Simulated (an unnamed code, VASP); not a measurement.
**Two plane-wave programs on TiCo**

The input INCAR:

```
SYSTEM = TiCo
ALGO = Fast ; EDIFF = 1E-7
ENCUT = 520 ; GGA = PS
ISIF = 2 ; ISMEAR = 0
ISPIN = 2 ; LASPH = .True.
LCHARG = .True. ; LELF = .True.
LMAXMIX = 4 ; LORBIT = 11
LREAL = .False. ; LVHAR = .True.
LWAVE = .False. ; MAGMOM = 0 0.75
NBANDS = 22 ; NELM = 150
PREC = Accurate ; SIGMA = 0.15
```

The input KPOINTS:

```
k-points
0
Gamma
  20 20 20
  0 0 0
```

Contents of POSCAR:

```
TiCo
1.0
    2.9385037636      0.0000000000      0.0000000000
    0.0000000000      2.9385037636      0.0000000000
    0.0000000000      0.0000000000      2.9385037636
Ti Co
1 1
Direct
    0.0000000000      0.0595541180      0.0000000000
    0.5000000000      0.4516286701      0.5000000000
```

Input for the unnamed code:

```yaml
crystal:
  lattice:
    - [2.9385037636, 0.0, 0.0]
    - [0.0, 2.9385037636, 0.0]
    - [0.0, 0.0, 2.9385037636]
  atoms:
    - { symbol: Ti, position: [0.0, 0.059554118, 0.0] }
    - { symbol: Co, position: [0.5, 0.4516286701, 0.5], spin: 0.75 }
basis:
  ecutwfc: 420
kpoints:
  mp_grid: { grid: [20, 20, 20] }
hamiltonian:
  xc: pbesol
scf:
  occupations: { method: gaussian, width: 0.15 }
output:
  forces: true
  stress: true
  eigenvalues: true
  populations: true
magnetization:
  spin_polarized: true
```

Change from the starting cell: mode 4 (235.3 1/cm) frozen in, largest displacement +0.175 Å.

Alike in both runs: task single point; functional PBEsol; k mesh 20 × 20 × 20; occupations gaussian, width 0.15 eV; collinear spin.

```csv
,VASP,unnamed code
version,VASP 6.6.1,unnamed code
potentials or method,"VASP PAW PBE potentials, release 64 (Ti_sv, Co)","scalar-relativistic, plane waves, PAW"
plane-wave cutoff (eV),520,420
valence electrons in the cell,21,29
```

```csv
,VASP,unnamed code,unnamed code less VASP
gap on the k mesh at the Fermi level (eV),none,none,-
pressure (GPa),4.3,5.0,+0.69
"traceless stress, the component that is largest in VASP (GPa)",-3.73,-4.06,-0.329
rms of the force components (eV/Å),0.778,0.782,+0.0036
net moment per atom (μB),0.00,0.18,+0.176
size of the moment on the site where the two differ most (μB),0.00,0.32,+0.319
```

The net moments are unlike, so the other rows may belong to different states. VASP's potentials were made for PBE, not for PBEsol. Site moments also hang on the region over which each program counts them. Atom by atom the forces differ by 0.004 eV/Å (rms over components). A gap of «none» marks a metal or a gap that the smearing closes. VASP's potentials hold 21 valence electrons a cell and the unnamed code's 29, so a difference there can come from the potentials and not from the codes.

Run times:

|  | unnamed code | VASP |
| --- | --- | --- |
| wall time | 38 s | not given |
| run on | 2 threads | 1 core |
| processor | Intel Xeon 6975P-C (Granite Rapids) | virtual AMD Turin |
| launch command | `dft run input.yaml --threads 2 --pin off --max-ram 5120MiB --backend cpu --events-out ev --progress --plain --runs-dir out` | `mpirun -np 1 vasp_std > vasp.out` |

Each time is that of a single run on a shared host, so it is rough. A run may also have computed things that aren't shown. The unnamed code was a development build. These times show the scale of the cost.
